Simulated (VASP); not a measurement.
Set up this calculation in VASP 6.6.1, as the native input.

```yaml
Task: single point
Functional: r2SCAN
Potentials_or_basis: VASP PAW PBE potentials, release 64 (Ag)
Cutoff: 520 eV
k_mesh: 20 × 20 × 20
Occupations: gaussian, width 0.15 eV
Spin: no spin polarisation
Dipole_correction: no
Further_INCAR_settings: ALGO = Normal; EDIFF = 1e-07; NBANDS = 12
```

Ag:

```
CELL_PARAMETERS angstrom
0.00000 1.99202 2.14526
1.99202 0.00000 2.14526
1.99202 1.99202 0.00000
ATOMIC_POSITIONS crystal
Ag 0.00000 0.00000 0.00000
```

This cell differs from its parent crystal: strain -0.025 along x and y, +0.050 along z.

One way to write it, as run:

POSCAR

```
Ag
1.0
    0.0000000000      1.9920225000      2.1452550000
    1.9920225000      0.0000000000      2.1452550000
    1.9920225000      1.9920225000      0.0000000000
Ag
1
Direct
    0.0000000000      0.0000000000      0.0000000000
```

INCAR.step1

```
SYSTEM = Ag
ALGO = Normal
EDIFF = 1E-4
ENCUT = 520
GGA = PE
ISMEAR = 0
LASPH = .True.
LCHARG = .False.
LREAL = .False.
LWAVE = .True.
NBANDS = 12
NELM = 80
PREC = Accurate
SIGMA = 0.15
```

INCAR.step2

```
SYSTEM = Ag
ALGO = Normal
EDIFF = 1E-7
ENCUT = 520
ISIF = 2
ISMEAR = 0
ISTART = 1
LASPH = .True.
LCHARG = .False.
LMIXTAU = .True.
LREAL = .False.
LWAVE = .False.
METAGGA = R2SCAN
NBANDS = 12
NELM = 80
PREC = Accurate
SIGMA = 0.15
```

KPOINTS

```
k-points
0
Gamma
  20 20 20
  0 0 0
```

Potentials or basis: VASP PAW PBE potentials, release 64 (Ag).

The run is started by

```bash
$ cat potpaw_PBE.64/Ag/POTCAR > POTCAR
$ cp INCAR.step1 INCAR
$ mpirun -np 1 vasp_std > vasp.out
$ cp INCAR.step2 INCAR
$ mpirun -np 1 vasp_std > vasp.out
```

Results of the run:

```json
{"Pressure": "2.0 GPa", "Band gap on the k mesh": "zero (an odd number of electrons rules out a gap without spin polarisation)"}
```

Caveat: the cell differs from its parent crystal (strain -0.025 along x and y, +0.050 along z); the PAW data sets were made with another functional, which shifts forces and pressure a little.

Run time: 2.3 min on 1 thread of Intel(R) Xeon(R) 6975P-C (Granite Rapids) (shared host), peak memory 0.24 GiB.
